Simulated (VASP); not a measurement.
# H3OF in VASP: further runs

Runs on H3OF. Level: PBE+D3(BJ). Tasks: single point.

Everything below comes from runs of VASP 6.6.1. Logs are shortened: lines on timing, memory, paths and dates and some standing lists are left out, and cuts for length are marked.

## 1. The cell of the first run

The cell holds an amorphous packing of atoms, 25 atoms: a = 7.465 Å, b = 7.465 Å, c = 7.465 Å, α = 90.00°, β = 90.00°, γ = 90.00°.

## 2. Single point, PBE+D3(BJ)

Contents of INCAR:

```
SYSTEM = H3OF
ALGO = Normal ; EDIFF = 1E-6
ENCUT = 520 ; GGA = PE
GGA_COMPAT = .FALSE. ; ISIF = 2
ISMEAR = -1 ; IVDW = 12
LASPH = .TRUE. ; LCHARG = .FALSE.
LREAL = .FALSE. ; LWAVE = .FALSE.
NBANDS = 58 ; NELM = 120
PREC = Accurate ; SIGMA = 0.05
```

Contents of KPOINTS:

```
k-points
0
G
  1 1 1
  0 0 0
```

Contents of POSCAR:

```
H3OF
1.0
    7.4650220000      0.0000000000      0.0000000000
    0.0000000000      7.4650220000      0.0000000000
    0.0000000000      0.0000000000      7.4650220000
F H O
5 15 5
Direct
   -0.0459208292      0.4060135389      0.8148401974
    0.7699910328      0.9856099553      0.7981356251
    0.5198511136      0.5233876069      0.8214577264
    0.2238975317      0.8063606510      0.4130597338
   -0.0163026981      0.8047665499      0.9376797550
   -0.0195176920      0.3410706626      0.9291332296
    0.7945053611      1.0687979218      0.9000375351
    0.5180292838      0.6404401755      0.7608149045
    0.1025850962      0.7847398172      0.4750823239
   -0.0957130468      0.8387919018      0.8316921236
    0.8676330760      0.7338893308      0.5144392073
    0.9778403868      0.5842983450      0.6108220445
    0.5829989516      0.3643123892      0.2827319196
    0.6986449605      0.3035490049      0.4436289672
    0.8216318719      0.2245539263      0.1590484261
    0.9800239035      0.0913862009      0.1127927017
    0.5304873850      0.9434265565      0.7365417007
    0.3662547813      0.8349473049      0.6253163085
    0.2755785582      0.6056110752      0.1397048796
    0.4104073638      0.4794627531      0.0271666982
    0.9679810723      0.7057447386      0.5942514302
    0.6917059320      0.2955249161      0.3164223763
    0.8883563906      0.1626117110      0.0488277195
    0.4962744919      0.8299640644      0.6641775470
    0.3202133899      0.4806013968      0.1233352025
```

Potentials or basis: VASP PAW PBE potentials, release 64 (F, H, O).

The run is started by

```
$ cat potpaw_PBE.64/F/POTCAR potpaw_PBE.64/H/POTCAR potpaw_PBE.64/O/POTCAR > POTCAR
$ mpirun -np 1 vasp_gam > vasp.out
```

OUTCAR:

```text
SYSTEM = H3OF
   EDIFF = 1E-6
   ENCUT = 520
   GGA = PE
   ISIF = 2
   ISMEAR = -1
   IVDW = 12
   LASPH = .TRUE.
   LREAL = .FALSE.
   NELM = 120
   PREC = Accurate
 IVDW          = 12

 ion  position               nearest neighbor table
   1  0.954  0.406  0.815-   6 1.00
   2  0.770  0.986  0.798-   7 1.00
   3  0.520  0.523  0.821-   8 0.98
   4  0.224  0.806  0.413-   9 1.03
   5  0.984  0.805  0.938-  10 1.02
   6  0.980  0.341  0.929-   1 1.00
[... 12 lines left out ...]
  19  0.276  0.606  0.140-  25 1.00
  20  0.410  0.479  0.027-  25 0.98
  21  0.968  0.706  0.594-  12 0.92  11 0.98
  22  0.692  0.296  0.316-  14 0.95  13 0.99
  23  0.888  0.163  0.049-  16 0.99  15 1.07
  24  0.496  0.830  0.664-  18 1.01  17 1.04
  25  0.320  0.481  0.123-  20 0.98  19 1.00

  LATTYP: Found a simple cubic cell.
 ALAT       =     7.4650220000

  Lattice vectors:

 A1 = (   7.4650220000,   0.0000000000,   0.0000000000)
 A2 = (   0.0000000000,   7.4650220000,   0.0000000000)
 A3 = (   0.0000000000,   0.0000000000,   7.4650220000)

Analysis of symmetry for initial positions (statically):
=====================================================================
 Subroutine PRICEL returns:
 Original cell was already a primitive cell.

 Routine SETGRP: Setting up the symmetry group for a
 simple cubic supercell.

 Subroutine GETGRP returns: Found  1 space group operations
 (whereof  1 operations were pure point group operations)
 out of a pool of 48 trial point group operations.

The static configuration has the point symmetry C_1 .

Analysis of symmetry for dynamics (positions and initial velocities):
=====================================================================
 Subroutine PRICEL returns:
 Original cell was already a primitive cell.

 Routine SETGRP: Setting up the symmetry group for a
 simple cubic supercell.

 Subroutine GETGRP returns: Found  1 space group operations
 (whereof  1 operations were pure point group operations)
 out of a pool of 48 trial point group operations.

The dynamic configuration has the point symmetry C_1 .

 Subroutine INISYM returns: Found  1 space group operations
 (whereof  1 operations are pure point group operations),
 and found     1 'primitive' translations

----------------------------------------------------------------------------------------

                                     Primitive cell

  volume of cell :     415.9999

  direct lattice vectors                    reciprocal lattice vectors
     7.465022000  0.000000000  0.000000000     0.133958078  0.000000000  0.000000000
     0.000000000  7.465022000  0.000000000     0.000000000  0.133958078  0.000000000
     0.000000000  0.000000000  7.465022000     0.000000000  0.000000000  0.133958078

  length of vectors
     7.465022000  7.465022000  7.465022000     0.133958078  0.133958078  0.133958078

  position of ions in fractional coordinates (direct lattice)
     0.954079171  0.406013539  0.814840197
     0.769991033  0.985609955  0.798135625
     0.519851114  0.523387607  0.821457726
     0.223897532  0.806360651  0.413059734
     0.983697302  0.804766550  0.937679755
     0.980482308  0.341070663  0.929133230
[... 17 lines left out ...]
     0.496274492  0.829964064  0.664177547
     0.320213390  0.480601397  0.123335203

  ion indices of the primitive-cell ions
   primitive index   ion index
                 1           1
                 2           2
                 3           3
                 4           4
                 5           5
                 6           6
[... 17 lines left out ...]
                24          24
                25          25

----------------------------------------------------------------------------------------

 KPOINTS: k-points

Automatic generation of k-mesh.
 Grid dimensions read from file:
 generate k-points for:    1    1    1

 Generating k-lattice:

  Cartesian coordinates                     Fractional coordinates (reciprocal lattice)
     0.133958078  0.000000000  0.000000000     1.000000000  0.000000000  0.000000000
     0.000000000  0.133958078  0.000000000     0.000000000  1.000000000  0.000000000
     0.000000000  0.000000000  0.133958078     0.000000000  0.000000000  1.000000000

  Length of vectors
     0.133958078  0.133958078  0.133958078

  Shift w.r.t. Gamma in fractional coordinates (k-lattice)
     0.000000000  0.000000000  0.000000000

 Subroutine IBZKPT returns following result:
 ===========================================

 Found      1 irreducible k-points:

 Following reciprocal coordinates:
            Coordinates               Weight
  0.000000  0.000000  0.000000      1.000000
   k-points           NKPTS =      1   k-points in BZ     NKDIM =      1   number of bands    NBANDS=     58
   number of dos      NEDOS =    301   number of ions     NIONS =     25
   total plane-waves  NPLWV = 175616
   dimension x,y,z NGX =    56 NGY =   56 NGZ =   56
   dimension x,y,z NGXF=   112 NGYF=  112 NGZF=  112
   ions per type =               5  15   5
   NGX,Y,Z   is equivalent  to a cutoff of  12.47, 12.47, 12.47 a.u.
   NGXF,Y,Z  is equivalent  to a cutoff of  24.94, 24.94, 24.94 a.u.
 SYSTEM =  H3OF
   PREC   = accura    normal or accurate (medium, high low for compatibility)
   ISTART =      0    job   : 0-new  1-cont  2-samecut
   ICHARG =      2    charge: 1-file 2-atom 10-const
   ISPIN  =      1    spin polarized calculation?
   LNONCOLLINEAR =      F non collinear calculations
   LSORBIT =      F    spin-orbit coupling
   LASPH  =      T    aspherical Exc in radial PAW
   ENCUT  =  520.0 eV  38.22 Ry    6.18 a.u.  13.88 13.88 13.88*2*pi/ulx,y,z
   NELM   =    120;   NELMIN=  2; NELMDL= -5     # of ELM steps
   EDIFF  = 0.1E-05   stopping-criterion for ELM
   LREAL  =      F    real-space projection
   EDIFFG = 0.1E-04   stopping-criterion for IOM
   NSW    =      0    number of steps for IOM
   IBRION =     -1    ionic relax: 0-MD 1-quasi-New 2-CG
   NFREE  =      0    steps in history (QN), initial steepest desc. (CG)
   ISIF   =      2    stress and relaxation
   ISYM   =      2    0-nonsym 1-usesym 2-fastsym
   POTIM  = 0.5000    time-step for ionic-motion
   TEBEG  =    0.0;   TEEND  =   0.0 temperature during run
   PSTRESS=    0.0 pullay stress
   NELECT =      80.0000    total number of electrons
   NUPDOWN=      -1.0000    fix difference up-down
   EMIN   =  10.00;   EMAX   =-10.00  energy-range for DOS
   EFERMI =   0.00;   METHOD = LEGACY
   ISMEAR =    -1;   SIGMA  =   0.05  broadening in eV -4-tet -1-fermi 0-gaus
   EFERMI_NEDOS =   21; number of points for ismear=-14 and -15
   IALGO  =     38    algorithm
   IMIX   =      4    mixing-type and parameters
     AMIX     =   0.40;   BMIX     =  1.00
     AMIX_MAG =   1.60;   BMIX_MAG =  1.00
  volume/ion in A,a.u.               =      16.64       112.29
  Fermi-wavevector in a.u.,A,eV,Ry     =   0.944946  1.785689 12.148959  0.892923
  Thomas-Fermi vector in A             =   2.072800
   LORBIT       =      0    0 simple, 1 ext, 2 COOP (PROOUT), +10 PAW based schemes
   GGA     = PE    functional components
   LHFCALC =     F    Hartree Fock is set to
   AEXX    =    0.0000 exact exchange contribution
   IVDW    =    12    specifies the selected vdW correction
   LEPSILON=     F    determine dielectric tensor
   LRPA    =     F    only Hartree local field effects (RPA)
 non-spin polarized calculation
  energy-cutoff  :      520.00
  volume of cell :      416.00
 maximum number of plane-waves:      5538
 NGX is ok and might be reduce to    54
   NGX = 27   NGY = 27   NGZ = 27

 number of electron      79.9999995 magnetization

 Free energy of the ion-electron system (eV)
  ---------------------------------------------------
  ext. energy  EPLUGINS =         0.00000000
  ---------------------------------------------------
  free energy    TOTEN  =      -113.46355720 eV

  energy without entropy =     -113.46355720  energy(sigma->0) =     -113.46355720

 E-fermi :  -3.3795     XC(G=0):  -5.2402

 val. band max:       -4.6870298885   @ k =   0.0000   0.0000   0.0000
 cond. band min:      -0.4161825560   @ k =   0.0000   0.0000   0.0000
 fundamental gap:      4.2708473325
 Fermi energy:        -3.3794960940

 k-point     1 :       0.0000    0.0000    0.0000
  band No.  band energies     occupation
      1     -28.1351      2.00000
      2     -26.9133      2.00000
      3     -26.7886      2.00000
      4     -26.7353      2.00000
      5     -25.9805      2.00000
      6     -24.9731      2.00000
[... 44 lines left out ...]
     51       4.5365      0.00000
     52       4.7438      0.00000
 [bands above 52 left out]

------------------------ aborting loop because EDIFF is reached ----------------------------------------

 Edisp (eV)   -0.49143

 E8    (eV) :    -0.0994

  FORCE on cell =-STRESS in cart. coord.  units (eV):
  Direction    XX          YY          ZZ          XY          YZ          ZX
  --------------------------------------------------------------------------------------
  -------------------------------------------------------------------------------------
  Total      -3.93706    -0.99005    -4.70589     1.11270    -0.97966    -0.67111
  in kB     -15.16316    -3.81309   -18.12421     4.28543    -3.77305    -2.58470
  external pressure =      -12.37 kB  Pullay stress =        0.00 kB

 VOLUME and BASIS-vectors are now :
 -----------------------------------------------------------------------------
  energy-cutoff  :      520.00
  volume of cell :      416.00
      direct lattice vectors                 reciprocal lattice vectors
     7.465022000  0.000000000  0.000000000     0.133958078  0.000000000  0.000000000
     0.000000000  7.465022000  0.000000000     0.000000000  0.133958078  0.000000000
     0.000000000  0.000000000  7.465022000     0.000000000  0.000000000  0.133958078

 POSITION                                       TOTAL-FORCE (eV/Angst)
 -----------------------------------------------------------------------------------
      7.12222      3.03090      6.08280         0.493392     -0.596427      1.027246
      5.74800      7.35760      5.95810        -0.838216      0.717843     -0.636906
      3.88070      3.90710      6.13220         0.243825     -0.146384     -0.227047
      1.67140      6.01950      3.08350        -0.946016      0.226774      0.287487
      7.34332      6.00760      6.99980        -0.497633      0.108648     -0.990775
      7.31932      2.54610      6.93600        -0.614255      0.503060     -1.437489
[... 17 lines left out ...]
      3.70470      6.19570      4.95810        -0.775360      1.200994      0.858121
      2.39040      3.58770      0.92070        -0.127273      0.391160      0.611239
 -----------------------------------------------------------------------------------
    total drift:                                0.003025      0.002700      0.001905

  FREE ENERGIE OF THE ION-ELECTRON SYSTEM (eV)
  ---------------------------------------------------
  free  energy   TOTEN  =      -113.9549838931 eV

  energy  without entropy=     -113.9549838931  energy(sigma->0) =     -113.95498389
```

It took 32 s on 1 thread of Intel Xeon 6975P-C (Granite Rapids), shared host; peak memory 0.39 GiB.

Results:

```
Free energy                : -113.9550 eV
Pressure                   : -1.2 GPa
Largest force              : 4.502 eV/Å
Band gap on the k mesh     : 4.27 eV
Dispersion energy per atom : -0.020 eV
```

Forces in eV/Å, atoms in the order of the input:
```
F    0.493 -0.596  1.027
F   -0.838  0.718 -0.637
F    0.244 -0.146 -0.227
F   -0.946  0.227  0.287
F   -0.498  0.109 -0.991
H   -0.614  0.503 -1.437
H    0.613 -0.049  0.433
H   -0.128  0.445  0.034
H    1.373 -0.461 -0.054
H    1.354 -0.534  1.943
H   -0.171 -0.502  0.426
H    0.177 -3.488  0.678
H    0.328 -0.300 -0.008
H    0.186 -0.058  1.040
H    0.325 -0.697 -1.381
H   -0.333 -0.080 -0.747
H   -0.637 -2.091 -1.261
H    1.419  0.215  0.114
H    0.613 -1.044 -0.302
H   -0.490  0.577 -0.112
O   -0.743  4.209 -1.413
O   -0.678  0.474 -1.160
O   -0.146  0.979  2.276
O   -0.775  1.201  0.858
O   -0.127  0.391  0.611
```

Stress tensor (GPa, compression positive):
```
-1.52  0.43 -0.26
 0.43 -0.38 -0.38
-0.26 -0.38 -1.81
```

Levels at points of the mesh, in eV from the valence-band top:
```csv
k point,band 38,band 39,band 40,band 41,band 42,band 43
"(0.00, 0.00, 0.00)",-1.18,-0.96,0.00,4.27,6.63,6.81
```

Caveat: the k points lie up to 0.84 Å⁻¹ apart.

## 3. Single point, PBE+D3(BJ)

Contents of INCAR:

```
SYSTEM = H3OF
  PREC = Accurate
  ENCUT = 520
  EDIFF = 1E-6
  ISMEAR = -1
  SIGMA = 0.05
  LREAL = .FALSE.
  LASPH = .TRUE.
  NELM = 120
  ALGO = Normal
  ISIF = 2
  LWAVE = .FALSE.
  LCHARG = .TRUE.
  GGA = PE
  IVDW = 12
  LELF = .TRUE.
  LVHAR = .TRUE.
  NBANDS = 58
  GGA_COMPAT = .FALSE.
```

Contents of KPOINTS:

```
regular mesh
0
G
  1 1 1
  0 0 0
```

Contents of POSCAR:

```
H3OF
1.0
    7.4650220000      0.0000000000      0.0000000000
    0.0000000000      7.4650220000      0.0000000000
    0.0000000000      0.0000000000      7.4650220000
F H O
5 15 5
Direct
   -0.0555926024      0.4215124885      0.8218997881
    0.7782160588      1.0529640770      0.7801718468
    0.5499916812      0.5179623047      0.8557375986
    0.2339443876      0.7633199206      0.4356852532
    0.0054922812      0.7643647936      0.9519328945
   -0.0338779979      0.3748280983      0.9297628326
    0.7852756496      1.0937811034      0.9019933230
    0.5393420140      0.6187523627      0.7646862930
    0.1364095109      0.7096697103      0.5169978066
   -0.0434827921      0.8576799908      0.8824220478
    0.8519867724      0.7839360688      0.6616055519
    0.9527902262      0.5960866559      0.7240568079
    0.5670445445      0.3813920441      0.2493227749
    0.7692274718      0.4148547720      0.3016601960
    0.7716253214      0.1672332647      0.1844736693
    0.9436140979      0.0270059485      0.1032950740
    0.5949078248      0.9001313057      0.6770375225
    0.4601727898      0.7847264214      0.5594357257
    0.2988202848      0.5644055704      0.2280636279
    0.3869111169      0.5468436664      0.0636032955
    0.9195284354      0.6837354264      0.6131261234
    0.6775867506      0.3122830716      0.3120955303
    0.8594348416      0.1319353111      0.0874478334
    0.5371049141      0.7883566854      0.6612036776
    0.3229997179      0.4743321587      0.1431342064
```

Potentials or basis: VASP PAW PBE potentials, release 64 (F, H, O).

The run is started by

```
$ cat potpaw_PBE.64/F/POTCAR potpaw_PBE.64/H/POTCAR potpaw_PBE.64/O/POTCAR > POTCAR
$ mpirun -np 1 vasp_gam > vasp.out
```

It took 33 s on 1 thread of Intel Xeon 6975P-C (Granite Rapids), shared host; peak memory 0.4 GiB.

The run converged. Its results:

```yaml
Free_energy: -113.3112 eV
Pressure: -0.4 GPa
Largest_force: 3.864 eV/Å
Band_gap_on_the_k_mesh: 4.93 eV
Dispersion_energy_per_atom: -0.020 eV
```

Forces in eV/Å, atoms in the order of the input:
```
F   -0.505  0.644 -2.959
F   -0.123 -0.961 -1.655
F   -0.224  0.695 -0.614
F   -1.067 -1.038  1.083
F    0.183  0.277  0.639
H    0.662 -1.401  3.323
H    0.251  0.642  1.663
H    0.366 -0.421  0.891
H    0.416  1.138 -0.982
H   -0.087  0.137 -0.281
H    0.031 -0.116 -0.180
H   -1.088  1.979 -2.246
H    1.612 -1.735  1.181
H   -1.124 -1.652  0.496
H    0.351 -0.032  0.360
H   -1.294  1.283  0.681
H    0.479  1.410  0.218
H   -0.827  0.327 -0.931
H   -0.965  1.035  1.941
H    1.463  0.693 -2.534
O    1.763 -1.770  1.250
O   -0.988  3.371 -1.610
O    1.146 -1.047 -1.117
O   -0.133 -1.629  0.654
O   -0.298 -1.828  0.729
```

Stress tensor (GPa, compression positive):
```
-1.98  0.68 -0.30
 0.68 -1.11  1.04
-0.30  1.04  2.01
```

Levels at points of the mesh, in eV from the valence-band top:
```tsv
k point	band 38	band 39	band 40	band 41	band 42	band 43
(0.00, 0.00, 0.00)	-0.38	-0.16	0.00	4.93	7.22	7.46
```

Caveat: the k points lie up to 0.84 Å⁻¹ apart.
